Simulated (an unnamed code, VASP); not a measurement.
# Ti3C2 in VASP and in the unnamed code

```xyz
10
Lattice="3.0421 0.0000 0.0000 -1.5210 2.6345 0.0000 0.0000 0.0000 14.9846" Properties=species:S:1:pos:R:3 pbc="T T T"
Ti    0.0000    1.7564   12.6439
Ti    1.5210    0.8782    5.1516
Ti    1.5210    0.8782    2.3407
Ti    0.0000    1.7564    9.8331
Ti    0.0000    0.0000    0.0000
Ti    0.0000    0.0000    7.4923
C     1.5210    0.8782   13.7017
C     0.0000    1.7564    6.2094
C     1.5210    0.8782    8.7753
C     0.0000    1.7564    1.2830
```

Alike in both runs: functional PBEsol; k mesh 12 × 12 × 4; occupations gaussian, width 0.1 eV; no spin polarisation.

The unnamed code relaxed the structure, and its values are those at the end. VASP's run is a single point on that final structure, the one shown.

|  | VASP | unnamed code |
| --- | --- | --- |
| version | VASP 6.6.1 | unnamed code |
| potentials or method | VASP PAW PBE potentials, release 64 (Ti_sv, C) | scalar-relativistic, plane waves, PAW |
| plane-wave cutoff (eV) | 520 | 420 |
| valence electrons in the cell | 88 | 88 |

The unnamed code gave:

* gap on the k mesh at the Fermi level (eV): none
* pressure (GPa): 0.0
* rms of the force components (eV/Å): 0.002

**Question.** Estimate VASP's values.

**Answer.** gap on the k mesh at the Fermi level (eV): none; pressure (GPa): 0.2; rms of the force components (eV/Å): 0.010.

VASP's potentials were made for PBE, not for PBEsol. A gap of «none» marks a metal or a gap that the smearing closes. With one functional, cell and mesh, what is left measures potentials, basis and numerics.

Time and hardware:

|  | VASP | unnamed code |
| --- | --- | --- |
| wall time | not given | 67 s |
| run on | 1 core | 2 threads |
| processor | Intel Xeon Platinum 8259CL (Skylake/Cascade Lake) | Intel Xeon Platinum 8375C (Ice Lake) |
| launch command | `mpirun -np 1 vasp_std > vasp.out` | `dft run input.yaml --threads 2 --pin off --max-ram 5120MiB --backend cpu --events-out ev --progress --plain --runs-dir out` |

Each time is that of a single run on a host shared with other jobs, which can slow it. The unnamed code's time covers its whole relaxation, of 6 steps. The unnamed code was a development build.
